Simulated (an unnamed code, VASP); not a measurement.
## Two plane-wave programs on AlN

The input INCAR:

```
ALGO = Normal ; EDIFF = 1E-6
ENCUT = 520 ; GGA = CA
ISIF = 2 ; ISMEAR = 0
LASPH = T ; LCHARG = F
LREAL = F ; LWAVE = F
NBANDS = 26 ; NELM = 60
PREC = Accurate ; SIGMA = 0.05
```

Contents of KPOINTS:

```
k-points
0
Gamma
  8 6 4
```

The input POSCAR:

```
AlN
1.0
   -1.6378403119      2.8368226349      0.0000000000
    0.0000000000      0.0000000000      4.1006264518
    4.9135209358      2.8368226349      0.0000000000
Al N
4 4
Direct
    0.7068420820      0.7500000000      0.1346680853
    1.0000000000      0.7500000000      0.6666666667
    0.0000000000      0.2500000000      0.3333333333
    0.5000000000      0.2500000000      0.8333333333
    0.5000000000      0.2500000000      0.1666666667
    1.0000000000      0.2500000000      0.6666666667
    0.0000000000      0.7500000000      0.3333333333
    0.5000000000      0.7500000000      0.8333333333
```

Input for the unnamed code:

```yaml
crystal:
  lattice:
    - [-1.6378403119, 2.8368226349, 0.0]
    - [0.0, 0.0, 4.1006264518]
    - [4.9135209358, 2.8368226349, 0.0]
  atoms:
    - { symbol: Al, position: [0.706842082, 0.75, 0.1346680853] }
    - { symbol: Al, position: [1.0, 0.75, 0.6666666667] }
    - { symbol: Al, position: [0.0, 0.25, 0.3333333333] }
    - { symbol: Al, position: [0.5, 0.25, 0.8333333333] }
    - { symbol: "N", position: [0.5, 0.25, 0.1666666667] }
    - { symbol: "N", position: [1.0, 0.25, 0.6666666667] }
    - { symbol: "N", position: [0.0, 0.75, 0.3333333333] }
    - { symbol: "N", position: [0.5, 0.75, 0.8333333333] }
basis:
  ecutwfc: 420
kpoints:
  mp_grid: { grid: [8, 6, 4] }
hamiltonian:
  xc: lda
  pseudopotentials: { kind: paw, paw: { folder: soft_1 } }
scf:
  occupations: { method: gaussian, width: 0.05 }
output:
  forces: true
  stress: true
  eigenvalues: true
```

Alike in both runs: task single point; functional LDA; k mesh 8 × 6 × 4; occupations gaussian, width 0.05 eV; no spin polarisation.

```csv
,VASP,unnamed code
version,VASP 6.6.1,unnamed code
potentials or method,"VASP PAW LDA potentials, release 64 (Al, N), cutoff 520 eV","scalar-relativistic, plane waves, PAW"
valence electrons in the cell,32,32
```

```tsv
	VASP	unnamed code	unnamed code less VASP
gap on the k mesh at the Fermi level (eV)	2.47	2.47	+0.003
least direct gap on the mesh (eV)	2.47	2.47	+0.003
pressure (GPa)	15.5	14.5	-1.00
traceless stress, the component that is largest in VASP (GPa)	23.28	22.57	-0.709
rms of the force components (eV/Å)	4.201	4.123	-0.0778
```

LDA's correlation is that of Perdew and Zunger in VASP and of Perdew and Wang (1992) in the unnamed code. Atom by atom the forces differ by 0.081 eV/Å (rms over components).

How long it took:

|  | unnamed code | VASP |
| --- | --- | --- |
| wall time | 11 s | not given |
| run on | 2 threads | 1 core |
| processor | Arm Neoverse N1 | AMD EPYC 9R45 (Zen 5) |
| launch command | `dft run input.yaml --threads 2 --pin off --max-ram 4096MiB --backend cpu --events-out ev --progress --plain --runs-dir out` | `mpirun -np 1 vasp_std > vasp.out` |

Each time is that of a single run on a shared host, so it is rough. A time includes anything else that the run computed. The unnamed code was a development build. These times show the scale of the cost.
